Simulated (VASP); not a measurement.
A run of VASP 6.6.1 is set up as follows.

Contents of INCAR:

```
SYSTEM = Si2W
PREC     = Accurate       ! precision mode
ENCUT    = 520            ! plane-wave cutoff, eV
EDIFF    = 1E-6           ! SCF threshold, eV
ISMEAR   = -1             ! smearing method
SIGMA    = 0.05           ! smearing width, eV
LREAL    = .FALSE.        ! projectors in reciprocal space
LASPH    = .TRUE.         ! aspherical terms in the spheres
NELM     = 80             ! most SCF steps
ALGO     = Normal         ! electronic algorithm
ISIF     = 2              ! what is computed and relaxed
LWAVE    = .FALSE.        ! write WAVECAR
LCHARG   = .FALSE.        ! write CHGCAR
GGA      = PE             ! functional
NBANDS   = 18             ! bands
```

File KPOINTS:

```
Automatic mesh
0
G
  15 15 15
  0 0 0
```

The input POSCAR:

```
Si2W
1.0
   -1.4875723241      1.4875723241      3.6947238745
    1.4875723241     -1.4875723241      3.6947238745
    1.4875723241      1.4875723241     -3.6947238745
W Si
1 2
Direct
    0.0000000000      0.0000000000      0.0000000000
    0.3313515305      0.3313515305      0.0000000000
   -0.3313515305     -0.3313515305      0.0000000000
```

Potentials or basis: VASP PAW PBE potentials, release 64 (W_sv, Si).

The run is started by

```sh
$ cat potpaw_PBE.64/W_sv/POTCAR potpaw_PBE.64/Si/POTCAR > POTCAR
$ mpirun -np 1 vasp_std > vasp.out
```

**Question.** Predict the band gap on the k mesh.

**Answer.** Zero (bands 11 and 12 overlap by 1.82 eV).

**Question.** Estimate the largest force.

**Answer.** 0.012 eV/Å.

**Question.** Estimate the pressure.

**Answer.** 80.4 GPa.

Forces on the atoms (eV/Å):
```
W    0.000  0.000  0.000
Si   0.000  0.000 -0.012
Si   0.000  0.000  0.012
```

Caveat: the cell stands under pressure; spin-orbit coupling is left out, which moves the levels of the heavy elements.

Time and hardware: the PBE single point behind this (3 atoms in its input) took 1.7 min (wall time) on one MPI rank of AMD EPYC 9R45 (Zen 5). The host was shared with other jobs.
